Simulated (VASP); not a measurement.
# CuOF (P-6m2) in VASP: single point with PBE

Aim: the single point of CuOF with PBE.

Everything below comes from runs of VASP 6.6.1. Logs are shortened: lines on timing, memory, paths and dates and some standing lists are left out, and cuts for length are marked.

## (1) The cell of the first run

It takes space group P-6m2 (No. 187, hexagonal). Conventional cell: a = 3.230 Å, b = 3.230 Å, c = 3.694 Å, α = 90.00°, β = 90.00°, γ = 120.00°. Cu (site symmetry -6m2) has 3 O at 1.87 Å within 2.5 Å. Within 2.5 Å of O (site symmetry -6m2) lie 3 Cu at 1.87 Å. F (site symmetry -6m2) has 6 Cu at 2.62 Å and 6 O at 2.62 Å and 6 F at 3.23 Å within 3.5 Å.

The cell was generated, and may not be a known phase.

## (2) Single point, PBE, collinear spin, ferromagnetic start

INCAR reads:

```
PREC     = Accurate       # precision mode
ENCUT    = 700            # plane-wave cutoff, eV
EDIFF    = 1E-6           # SCF threshold, eV
ISMEAR   = 0              # smearing method
SIGMA    = 0.1            # smearing width, eV
LREAL    = F              # projectors in reciprocal space
LASPH    = T              # aspherical terms in the spheres
NELM     = 200            # most SCF steps
ALGO     = Normal         # electronic algorithm
ISIF     = 2              # what is computed and relaxed
LWAVE    = F              # write WAVECAR
LCHARG   = T              # write CHGCAR
ISPIN    = 2              # spin polarisation
MAGMOM   = 0.76 0.9 0.31  # initial moments
LORBIT   = 11             # projections on sites
LMAXMIX  = 4              # l up to which the mixer works
GGA      = PE             # functional
LELF     = T              # ELF
LVHAR    = T            
NBANDS   = 27             # bands
GGA_COMPAT= F
```

KPOINTS reads:

```
Automatic mesh
0
Gamma
  18 18 14
```

POSCAR reads:

```
CuOF
1.0
    3.2304055969      0.0000000028      0.0000000000
   -1.6152028009      2.7976133100      0.0000000000
    0.0000000000      0.0000000000      3.6935215368
Cu O F
1 1 1
Direct
    0.6666666667      0.3333333333      0.5000000000
    0.3333333333      0.6666666667      0.5000000000
    0.0000000000      0.0000000000      0.0000000000
```

Potentials or basis: VASP PAW PBE potentials, release 64 (Cu_sv_GW, O, F).

Command:

```bash
$ cat potpaw_PBE.64/Cu_sv_GW/POTCAR potpaw_PBE.64/O/POTCAR potpaw_PBE.64/F/POTCAR > POTCAR
$ mpirun -np 1 vasp_std > vasp.out
```

OUTCAR:

```text
PREC = Accurate
   ENCUT = 700
   EDIFF = 1E-6
   ISMEAR = 0
   LREAL = F
   LASPH = T
   NELM = 200
   ISIF = 2
   ISPIN = 2
   LORBIT = 11
   GGA = PE

 ion  position               nearest neighbor table
   1  0.667  0.333  0.500-   2 1.87   2 1.87   2 1.87
   2  0.333  0.667  0.500-   1 1.87   1 1.87   1 1.87
   3  0.000  0.000  0.000-

  LATTYP: Found a hexagonal cell.
 ALAT       =     3.2304055969
 C/A-ratio  =     1.1433615458

  Lattice vectors:

 A1 = (   3.2304055969,   0.0000000028,   0.0000000000)
 A2 = (  -1.6152028009,   2.7976133100,   0.0000000000)
 A3 = (   0.0000000000,   0.0000000000,   3.6935215368)

Analysis of symmetry for initial positions (statically):
=====================================================================
 Subroutine PRICEL returns:
 Original cell was already a primitive cell.

 Routine SETGRP: Setting up the symmetry group for a
 hexagonal supercell.

 Subroutine GETGRP returns: Found 12 space group operations
 (whereof 12 operations were pure point group operations)
 out of a pool of 24 trial point group operations.

The static configuration has the point symmetry D_3h.

Analysis of symmetry for dynamics (positions and initial velocities):
=====================================================================
 Subroutine PRICEL returns:
 Original cell was already a primitive cell.

 Routine SETGRP: Setting up the symmetry group for a
 hexagonal supercell.

 Subroutine GETGRP returns: Found 12 space group operations
 (whereof 12 operations were pure point group operations)
 out of a pool of 24 trial point group operations.

The dynamic configuration has the point symmetry D_3h.

Analysis of structural, dynamic, and magnetic symmetry:
=====================================================================
 Subroutine PRICEL returns:
 Original cell was already a primitive cell.

 Routine SETGRP: Setting up the symmetry group for a
 hexagonal supercell.

 Subroutine GETGRP returns: Found 12 space group operations
 (whereof 12 operations were pure point group operations)
 out of a pool of 24 trial point group operations.

The overall configuration has the point symmetry D_3h.

 Subroutine INISYM returns: Found 12 space group operations
 (whereof 12 operations are pure point group operations),
 and found     1 'primitive' translations

----------------------------------------------------------------------------------------

[... 116 lines left out ...]
  Fermi-wavevector in a.u.,A,eV,Ry     =   1.614221  3.050436 35.452836  2.605710
  Thomas-Fermi vector in A             =   2.709165
   LORBIT       =     11    0 simple, 1 ext, 2 COOP (PROOUT), +10 PAW based schemes
   GGA     = PE    functional components
   LHFCALC =     F    Hartree Fock is set to
   AEXX    =    0.0000 exact exchange contribution
   IVDW    =     0    specifies the selected vdW correction
   LEPSILON=     F    determine dielectric tensor
   LRPA    =     F    only Hartree local field effects (RPA)
 spin polarized calculation
 Gauss-broadening in eV      SIGMA  =   0.10
  energy-cutoff  :      700.00
  volume of cell :       33.38
 maximum number of plane-waves:      1424
 NGX is ok and might be reduce to    28

 number of electron      32.0000017 magnetization       1.4429089

 Free energy of the ion-electron system (eV)
  ---------------------------------------------------
  ext. energy  EPLUGINS =         0.00000000
  ---------------------------------------------------
  free energy    TOTEN  =       -11.86143550 eV

  energy without entropy =      -11.84685156  energy(sigma->0) =      -11.85414353

 E-fermi :   1.4286     XC(G=0): -10.9641

 val. band max:        1.4266487972   @ k =   0.2222   0.1111   0.0000
 cond. band min:       1.4286311471   @ k =   0.1667   0.1667   0.0714
 fundamental gap:      0.0019823499
 Fermi energy:         1.4285813494

 spin component 1

 k-point     1 :       0.0000    0.0000    0.0000
  band No.  band energies     occupation
      1    -111.2801      1.00000
      2     -68.8097      1.00000
      3     -68.8097      1.00000
      4     -68.2860      1.00000
      5     -19.4167      1.00000
      6     -17.0590      1.00000
[... 709 lines left out ...]
     26      25.7059      0.00000
     27      28.2579      0.00000

 [... further k-points ...]

 spin component 2

 k-point     1 :       0.0000    0.0000    0.0000
  band No.  band energies     occupation
      1    -110.6377      1.00000
      2     -68.1563      1.00000
      3     -68.1563      1.00000
      4     -67.7213      1.00000
      5     -18.9064      1.00000
      6     -16.0572      1.00000
[... 709 lines left out ...]
     26      25.8161      0.00000
     27      28.4622      0.00000

 [... further k-points ...]
[... 5 lines left out ...]
  --------------------------------------------------------------------------------------
  -------------------------------------------------------------------------------------
  Total       -0.5315030     -0.5315030     -0.5811731      0.0000000     -0.0000000      0.0000000
  in kB      -25.5112004    -25.5112004    -27.8952815      0.0000000     -0.0000000      0.0000000
  external PRESSURE =     -26.3058941 kB  Pullay stress =       0.0000000 kB

 VOLUME and BASIS-vectors are now :
 -----------------------------------------------------------------------------
  energy-cutoff  :      700.00
  volume of cell :       33.38
      direct lattice vectors                 reciprocal lattice vectors
     3.230405597  0.000000003  0.000000000     0.309558651  0.178723771  0.000000000
    -1.615202801  2.797613310  0.000000000    -0.000000000  0.357447541  0.000000000
     0.000000000  0.000000000  3.693521537     0.000000000  0.000000000  0.270744326

 POSITION                                       TOTAL-FORCE (eV/Angst)
 -----------------------------------------------------------------------------------
      1.61520      0.93254      1.84676        -0.000000      0.000000      0.000000
     -0.00000      1.86508      1.84676         0.000000     -0.000000      0.000000
      0.00000      0.00000      0.00000         0.000000     -0.000000      0.000000
 -----------------------------------------------------------------------------------
    total drift:                                0.000001     -0.000000      0.000000

  FREE ENERGIE OF THE ION-ELECTRON SYSTEM (eV)
  ---------------------------------------------------
  free  energy   TOTEN  =       -11.8614355037 eV

  energy  without entropy=      -11.8468515587  energy(sigma->0) =      -11.85414353

 total charge

# of ion       s       p       d       f       tot
--------------------------------------------------
    1        2.230   6.366   8.760   0.013  17.370
    2        1.585   3.304   0.000   0.000   4.889
    3        1.742   4.250   0.000   0.000   5.992
--------------------------------------------------
tot          5.557  13.920   8.760   0.013  28.251

 magnetization (x)

# of ion       s       p       d       f       tot
--------------------------------------------------
    1       -0.001   0.007   0.499   0.001   0.506
    2        0.009   0.578   0.000   0.000   0.588
    3        0.001   0.254   0.000   0.000   0.255
--------------------------------------------------
tot          0.009   0.839   0.499   0.001   1.349
```

OSZICAR:

```text
N       E                     dE             d eps       ncg     rms          rms(c)
DAV:   1     0.369022647709E+03    0.36902E+03   -0.24150E+04 53682   0.341E+03
DAV:   2     0.284857463024E+01   -0.36617E+03   -0.34417E+03 50321   0.870E+02
DAV:   3    -0.183589960233E+02   -0.21208E+02   -0.20952E+02 51582   0.220E+02
DAV:   4    -0.188334434924E+02   -0.47445E+00   -0.47396E+00 50410   0.242E+01
DAV:   5    -0.188525155771E+02   -0.19072E-01   -0.19071E-01 46640   0.378E+00    0.198E+01
DAV:   6    -0.206164386080E+02   -0.17639E+01   -0.87762E+01 49549   0.371E+02    0.257E+01
DAV:   7    -0.117887480705E+02    0.88277E+01   -0.18321E+01 50952   0.280E+02    0.443E+00
DAV:   8    -0.117627042666E+02    0.26044E-01   -0.10380E+00 48939   0.172E+01    0.293E+00
DAV:   9    -0.118444043617E+02   -0.81700E-01   -0.16571E-01 47154   0.687E+00    0.222E+00
DAV:  10    -0.118606989854E+02   -0.16295E-01   -0.11264E-01 49536   0.186E+01    0.109E+00
DAV:  11    -0.118616593905E+02   -0.96041E-03   -0.33230E-02 41539   0.414E+00    0.663E-01
DAV:  12    -0.118618497662E+02   -0.19038E-03   -0.13160E-02 47192   0.426E+00    0.413E-01
DAV:  13    -0.118612346186E+02    0.61515E-03   -0.25551E-03 50087   0.200E+00    0.171E-01
DAV:  14    -0.118614188841E+02   -0.18427E-03   -0.93675E-04 49888   0.102E+00    0.559E-02
DAV:  15    -0.118614272961E+02   -0.84120E-05   -0.14432E-04 48200   0.488E-01    0.199E-02
DAV:  16    -0.118614330113E+02   -0.57152E-05   -0.20375E-05 48648   0.211E-01    0.102E-02
DAV:  17    -0.118614347982E+02   -0.17870E-05   -0.16549E-06 32913   0.597E-02    0.394E-03
DAV:  18    -0.118614355037E+02   -0.70547E-06   -0.13714E-06 28083   0.642E-02
   1 F= -.11861436E+02 E0= -.11854144E+02  d E =-.145839E-01  mag=     1.4427
```

stdout:

```text
POSCAR found type information on POSCAR CuO F
 POSCAR found :  3 types and       3 ions
 scaLAPACK will be used
 LDA part: xc-table for (Slater+PW92), standard interpolation
 POSCAR, INCAR and KPOINTS ok, starting setup
 FFT: planning ... GRIDC
 FFT: planning ... GRID_SOFT
 FFT: planning ... GRID
 WAVECAR not read
 entering main loop
```

It took 19 min on 1 thread of Intel Xeon 6975P-C (Granite Rapids), shared host; peak memory 0.74 GiB.

Results:

```
Free energy                                           : -11.8614 eV
Pressure                                              : -2.6 GPa
Net moment                                            : 1.44 μB per cell
Site moments                                          : Cu +0.51; O +0.59; F +0.26 μB
Valence electrons inside the program's atomic spheres : Cu 17.37; O 4.89; F 5.99
```

Stress tensor (GPa, compression positive):
```
-2.55  0.00  0.00
 0.00 -2.55  0.00
 0.00  0.00 -2.79
```

Caveat: a cell with one magnetic atom can't hold antiferromagnetic order, which such compounds often take; semilocal functionals often make such compounds metallic where correlation or magnetic order opens a gap, which also shifts bond lengths.
